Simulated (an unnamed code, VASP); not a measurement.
**One calculation of TiCo3, two programs**

File INCAR:

```
ALGO = Fast
EDIFF = 1E-7
ENCUT = 520
GGA = PS
ISIF = 2
ISMEAR = 0
ISPIN = 2
LASPH = True
LCHARG = False
LMAXMIX = 4
LORBIT = 11
LREAL = False
LWAVE = False
MAGMOM = -0.43 1.22 1.22 1.22
NBANDS = 32
NELM = 150
PREC = Accurate
SIGMA = 0.1
```

Contents of KPOINTS:

```
k-points
0
Gamma
  12 12 12
```

POSCAR

```
TiCo3
1.0
    3.6047343864      0.0000000000      0.0000000000
    0.0000000000      3.6047343864      0.0000000000
    0.0000000000      0.0000000000      3.6047343864
Ti Co
1 3
Direct
    0.0000000000      0.0000000000      0.0000000000
    0.0000000000      0.5000000000      0.5000000000
    0.5000000000      0.0000000000      0.5000000000
    0.5000000000      0.5000000000      0.0000000000
```

Input for the unnamed code:

```yaml
crystal:
  lattice:
    - [3.6047343864, 0.0, 0.0]
    - [0.0, 3.6047343864, 0.0]
    - [0.0, 0.0, 3.6047343864]
  atoms:
    - { symbol: Ti, position: [0.0, 0.0, 0.0], spin: -0.43 }
    - { symbol: Co, position: [0.0, 0.5, 0.5], spin: 1.22 }
    - { symbol: Co, position: [0.5, 0.0, 0.5], spin: 1.22 }
    - { symbol: Co, position: [0.5, 0.5, 0.0], spin: 1.22 }
basis:
  ecutwfc: 420
kpoints:
  mp_grid: { grid: [12, 12, 12] }
  band_path:
    path:
      - [[0.0, 0.0, 0.0], [0.0, 0.5, 0.0], [0.5, 0.5, 0.0], [0.0, 0.0, 0.0], [0.5, 0.5, 0.5], [0.0, 0.5, 0.0]]
      - [[0.5, 0.5, 0.5], [0.5, 0.5, 0.0]]
    npoints: 14
hamiltonian:
  xc: pbesol
scf:
  occupations: { method: gaussian, width: 0.1 }
  n_extra_bands: 10
output:
  forces: true
  stress: true
  eigenvalues: true
  populations: true
  dos: { projected: true, de: 0.02, nscf_kmesh: { grid: [18, 18, 18] } }
  bader: true
  write_density: true
  write_potential: true
  elf: true
  volumetric_format: npy
magnetization:
  spin_polarized: true
```

Alike in both runs: task single point; functional PBEsol; k mesh 12 × 12 × 12; occupations gaussian, width 0.1 eV; collinear spin.

|  | VASP | unnamed code |
| --- | --- | --- |
| version | VASP 6.6.1 | unnamed code |
| potentials or method | VASP PAW PBE potentials, release 64 (Ti_sv, Co), cutoff 520 eV | scalar-relativistic, plane waves, PAW |
| valence electrons in the cell | 39 | 63 |

```tsv
	VASP	unnamed code	unnamed code less VASP
gap on the k mesh at the Fermi level (eV)	none	none	-
pressure (GPa)	-14.1	-8.9	+5.19
net moment per atom (μB)	0.00	0.67	+0.666
size of the moment on the site where the two differ most (μB)	0.00	1.09	+1.087
```

The net moments are unlike, so the other rows may belong to different states. VASP's potentials were made for PBE, not for PBEsol. Site moments also hang on the region over which each program counts them. A gap of «none» marks a metal or a gap that the smearing closes. VASP's potentials hold 39 valence electrons a cell and the unnamed code's 63, so a difference there can come from the potentials and not from the codes.

Time and hardware:

|  | unnamed code | VASP |
| --- | --- | --- |
| wall time | 96 s | not given |
| run on | 1 thread | 1 core |
| processor | AMD EPYC 7R43 (Zen 3) | Intel Xeon Platinum 8259CL (Skylake/Cascade Lake) |
| launch command | `dft run input.yaml --threads 1 --pin off --max-ram 2560MiB --backend cpu --events-out ev --progress --plain --runs-dir out` | `mpirun -np 1 vasp_std > vasp.out` |

Each time is that of a single run on a shared host, so it is rough. A run may also have computed things that aren't shown. The unnamed code was a development build.
